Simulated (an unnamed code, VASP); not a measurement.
Hf3H8: VASP beside the unnamed code

INCAR

```
PREC = Accurate ; ENCUT = 520
EDIFF = 1E-6 ; ISMEAR = 0
SIGMA = 0.2 ; LREAL = False
LASPH = True ; NELM = 60
ALGO = Normal ; ISIF = 2
LWAVE = False ; LCHARG = True
GGA = PE ; LELF = True
LVHAR = True ; NBANDS = 30
```

File KPOINTS:

```
regular mesh
0
Gamma
  6 6 6
```

POSCAR

```
Hf3H8
1.0
    4.6542751000      0.0000000000      0.0000000000
    0.0000000000      4.6542751000      0.0000000000
    0.0000000000      0.0000000000      4.6542751000
Hf H
3 8
Direct
    0.5000000000      0.0000000000      0.0000000000
    0.0000000000      0.5000000000      0.0000000000
    0.0000000000      0.0000000000      0.5000000000
    0.7452130000      0.7452130000      0.7452130000
    0.2547870000      0.2547870000      0.7452130000
    0.2547870000      0.7452130000      0.2547870000
    0.7452130000      0.2547870000      0.2547870000
    0.7452130000      0.7452130000      0.2547870000
    0.2547870000      0.2547870000      0.2547870000
    0.7452130000      0.2547870000      0.7452130000
    0.2547870000      0.7452130000      0.7452130000
```

Input for the unnamed code:

```yaml
crystal:
  lattice:
    - [4.6542751, 0.0, 0.0]
    - [0.0, 4.6542751, 0.0]
    - [0.0, 0.0, 4.6542751]
  atoms:
    - { symbol: Hf, position: [0.5, 0.0, 0.0] }
    - { symbol: Hf, position: [0.0, 0.5, 0.0] }
    - { symbol: Hf, position: [0.0, 0.0, 0.5] }
    - { symbol: H, position: [0.745213, 0.745213, 0.745213] }
    - { symbol: H, position: [0.254787, 0.254787, 0.745213] }
    - { symbol: H, position: [0.254787, 0.745213, 0.254787] }
    - { symbol: H, position: [0.745213, 0.254787, 0.254787] }
    - { symbol: H, position: [0.745213, 0.745213, 0.254787] }
    - { symbol: H, position: [0.254787, 0.254787, 0.254787] }
    - { symbol: H, position: [0.745213, 0.254787, 0.745213] }
    - { symbol: H, position: [0.254787, 0.745213, 0.745213] }
basis:
  ecutwfc: 420
kpoints:
  mp_grid: { grid: [6, 6, 6] }
hamiltonian:
  xc: pbe
scf:
  occupations: { method: gaussian, width: 0.2 }
  lower_state_search: "off"
output:
  forces: true
  stress: true
  eigenvalues: true
```

Alike in both runs: task single point; functional PBE; k mesh 6 × 6 × 6; occupations gaussian, width 0.2 eV; no spin polarisation.

```csv
,VASP,unnamed code
version,VASP 6.6.1,unnamed code
potentials or method,"VASP PAW PBE potentials, release 64 (Hf_pv, H)","scalar-relativistic, plane waves, PAW"
plane-wave cutoff (eV),520,420
valence electrons in the cell,38,86
```

|  | VASP | unnamed code | unnamed code less VASP |
| --- | --- | --- | --- |
| gap on the k mesh at the Fermi level (eV) | none | none | - |
| pressure (GPa) | -0.6 | 0.1 | +0.69 |
| rms of the force components (eV/Å) | 0.008 | 0.001 | -0.0066 |

Atom by atom the forces differ by 0.007 eV/Å (rms over components). A gap of «none» marks a metal or a gap that the smearing closes. VASP's potentials hold 38 valence electrons a cell and the unnamed code's 86, so a difference there can come from the potentials and not from the codes.

Neither program's run includes spin-orbit coupling.

Cost of the runs:

- unnamed code: 1.8 s of wall time on 4 threads of an Arm Neoverse V1, started by `dft run input.yaml --threads 4 --pin off --max-ram 8192MiB --backend cpu --events-out ev --progress --plain --runs-dir out`.

Each time is that of a single run on a shared host, so it is rough. A run may also have computed things that aren't shown. The unnamed code was a development build.
